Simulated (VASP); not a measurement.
**Al3Si2N3: single point with PBE**

Al3Si2N3:

```
CELL_PARAMETERS angstrom
3.30107 1.90588 2.75893
-3.30107 1.90588 2.75893
0.00000 -3.81175 2.75893
ATOMIC_POSITIONS crystal
Al 0.47145 0.02418 0.47145
Al 0.02418 0.47145 0.47145
Al 0.47145 0.47145 0.02418
Si 0.02162 0.02162 0.02162
Si 0.75647 0.75647 0.75647
N 0.24109 0.77267 0.24109
N 0.77267 0.24109 0.24109
N 0.24109 0.24109 0.77267
```

```json
{"Program": "VASP 6.6.1", "Task": "single point", "Functional": "PBE", "Potentials or basis": "VASP PAW PBE potentials, release 64 (Al, Si, N)", "Cutoff": "600 eV", "k mesh": "4 × 4 × 4", "Occupations": "gaussian, width 0.2 eV", "Spin": "no spin polarisation"}
```

```yaml
Pressure: -0.1 GPa
Largest_force: 0.049 eV/Å
Band_gap_on_the_k_mesh: zero (bands 16 and 17 overlap by 0.42 eV)
```

Forces in eV/Å, atoms in the order of the input:
```
Al  -0.042  0.025 -0.004
Al   0.042  0.025 -0.004
Al   0.000 -0.049 -0.004
Si   0.000  0.000  0.026
Si   0.000  0.000 -0.010
N    0.007 -0.004 -0.002
N   -0.007 -0.004 -0.002
N    0.000  0.008 -0.002
```

Stress tensor (GPa, compression positive):
```
-0.04  0.00  0.00
 0.00 -0.04  0.00
 0.00  0.00 -0.34
```

Levels at points of the mesh, in eV from the Fermi level:
```csv
k point,band 13,band 14,band 15,band 16,band 17,band 18,band 19,band 20
"(0.00, 0.00, 0.00)",-3.35,-1.88,-0.71,0.13,0.13,1.29,1.29,3.19
"(0.50, 0.00, 0.00)",-3.44,-2.68,-1.07,-0.44,0.52,3.50,3.71,4.40
"(0.50, 0.50, 0.00)",-2.78,-2.21,-0.98,-0.31,2.00,3.57,3.98,4.67
"(0.50, 0.50, 0.50)",-2.37,-0.71,0.25,0.25,1.21,2.72,2.72,3.81
```

Run time: 36 s on 1 thread of Intel(R) Xeon(R) Processor (Emerald Rapids), with other jobs on the host, peak memory 0.25 GiB.
